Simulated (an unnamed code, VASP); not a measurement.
Rb4O: VASP beside the unnamed code

```
Rb O
1.0
    -4.48853    4.48853    4.48853
     4.48853   -4.48853    4.48853
     4.48853    4.48853   -4.48853
Rb O
4 1
Direct
  0.00000 0.67103 0.00000
  0.32897 0.32897 0.32897
  0.00000 0.00000 0.67103
  0.67103 0.00000 0.00000
  0.00000 0.00000 0.00000
```

Alike in both runs: functional PBE; k mesh 6 × 6 × 6; occupations gaussian, width 0.1 eV; no spin polarisation.

The unnamed code relaxed the structure, and its values are those at the end. VASP's run is a single point on that final structure, the one shown.

|  | VASP | unnamed code |
| --- | --- | --- |
| version | VASP 6.6.1 | unnamed code |
| potentials or method | VASP PAW PBE potentials, release 64 (Rb_sv, O) | scalar-relativistic, plane waves, PAW |
| plane-wave cutoff (eV) | 520 | 420 |
| valence electrons in the cell | 42 | 42 |

The unnamed code gave:

| Quantity | Value |
| --- | --- |
| gap on the k mesh at the Fermi level (eV) | none |
| pressure (GPa) | -0.1 |
| rms of the force components (eV/Å) | 0.001 |

Which values does VASP return?

gap on the k mesh at the Fermi level (eV): none; pressure (GPa): 0.0; rms of the force components (eV/Å): 0.012.

A gap of «none» marks a metal or a gap that the smearing closes. The unnamed code's warnings: stress scf threshold loose.

Run times:

- unnamed code: 80 s of wall time on 1 thread of an Arm Neoverse N1, started by `dft run input.yaml --threads 1 --pin off --max-ram 2560MiB --backend cpu --events-out ev --progress --plain --runs-dir out`.

Each time is that of a single run on a shared host, so it is rough. The unnamed code's time covers its whole relaxation, of 3 steps. The unnamed code was a development build.
